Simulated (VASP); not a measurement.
A run of VASP 6.6.1 is set up as follows.

File INCAR:

```
SYSTEM = ZrAs
ALGO = Normal
EDIFF = 1E-6
ENCUT = 500
GGA_COMPAT = .FALSE.
ISIF = 2
ISMEAR = -1
LASPH = .TRUE.
LCHARG = .FALSE.
LMAXMIX = 4
LNONCOLLINEAR = .TRUE.
LORBIT = 11
LORBMOM = .TRUE.
LREAL = .FALSE.
LSORBIT = .TRUE.
LWAVE = .FALSE.
MAGMOM = 0 0 0 0 0 0
NBANDS = 29
NELM = 200
PREC = Accurate
SIGMA = 0.05
```

Contents of KPOINTS:

```
k-points
0
G
  7 7 4
  0 0 0
```

POSCAR

```
ZrAs
1.0
    2.9485508000      0.0000000000      0.0000000000
   -1.4742754000      2.5535199000      0.0000000000
    0.0000000000      0.0000000000      5.8100822700
Zr As
1 1
Direct
    0.0000000000      0.0000000000      0.3886288900
    0.0000000000      0.0000000000      0.9860846100
```

Potentials or basis: VASP PAW LDA potentials, release 64 (Zr_sv, As).

The run is started by

```bash
$ cat potpaw_LDA.64/Zr_sv/POTCAR potpaw_LDA.64/As/POTCAR > POTCAR
$ mpirun -np 1 vasp_ncl > vasp.out
```

**Question.** Estimate the pressure.

**Answer.** 9.3 GPa.

**Question.** Estimate the net moment.

**Answer.** 0.00 μB per cell.

**Question.** Predict the largest force.

**Answer.** 4.274 eV/Å.

Stress tensor (GPa, compression positive):
```
 4.73  0.00  0.00
 0.00  4.73  0.00
 0.00  0.00 18.39
```

Caveat: the stress differs along the axes, from 5 to 18 GPa; forces of over 1 eV/Å act on the atoms, so gaps and moduli don't describe the material at rest.

The LDA single point with spin-orbit coupling behind this (2 atoms in its input) took 59 s (wall time) on one MPI rank of Intel Xeon (Emerald Rapids). The host was shared with other jobs.
